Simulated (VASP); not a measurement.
Write the native input for VASP 6.6.1 that does the following.

```yaml
Task: single point
Functional: PBEsol
Potentials_or_basis: VASP PAW PBE potentials, release 64 (Ag, S)
Cutoff: 500 eV
k_mesh: 6 × 6 × 6
Occupations: fermi-dirac, width 0.1 eV
Spin: non-collinear spin, zero start, spin-orbit coupling
Starting_moments: "[[0.0, 0.0, 0.0], [0.0, 0.0, 0.0]] μB"
Hubbard_terms: Ag d U = 4.0 eV
Dipole_correction: no
Further_INCAR_settings: ALGO = Normal; EDIFF = 1e-06; NBANDS = 29
```

The structure of AgS lies in POSCAR:

```
AgS
1.0
    0.0000000000      2.7146330000      2.7146330000
    2.7146330000      0.0000000000      2.7146330000
    2.7146330000      2.7146330000      0.0000000000
Ag S
1 1
Direct
    0.0000000000      0.0000000000      0.0000000000
    0.2500000000      0.2500000000      0.2500000000
```

One way to write it, as run:

INCAR

```
PREC = Accurate ; ENCUT = 500
EDIFF = 1E-6 ; ISMEAR = -1
SIGMA = 0.1 ; LREAL = F
LASPH = T ; NELM = 200
ALGO = Normal ; ISIF = 2
LWAVE = F ; LCHARG = F
MAGMOM = 0 0 0 0 0 0 ; LORBIT = 11
LSORBIT = T ; GGA_COMPAT = F
LORBMOM = T ; LMAXMIX = 4
LDAU = T ; LDAUTYPE = 2
LDAUL = 2 -1 ; LDAUU = 4 0
LDAUJ = 0 0 ; LDAUPRINT = 1
GGA = PS ; NBANDS = 29
```

KPOINTS

```
regular mesh
0
Gamma
  6 6 6
```

Potentials or basis: VASP PAW PBE potentials, release 64 (Ag, S).

Command:

```bash
$ cat potpaw_PBE.64/Ag/POTCAR potpaw_PBE.64/S/POTCAR > POTCAR
$ mpirun -np 1 vasp_ncl > vasp.out
```

It gave:

```yaml
Pressure: 6.4 GPa
Net_moment: 0.00 μB per cell
Valence_electrons_inside_the_program's_atomic_spheres: Ag 10.19; S 3.64
```

Caveat: the cell stands under pressure; the PAW data sets were made with another functional, which shifts forces and pressure a little.

Run time: 54 s on 1 thread of Intel(R) Xeon(R) Processor (Emerald Rapids) (shared host), peak memory 0.25 GiB.
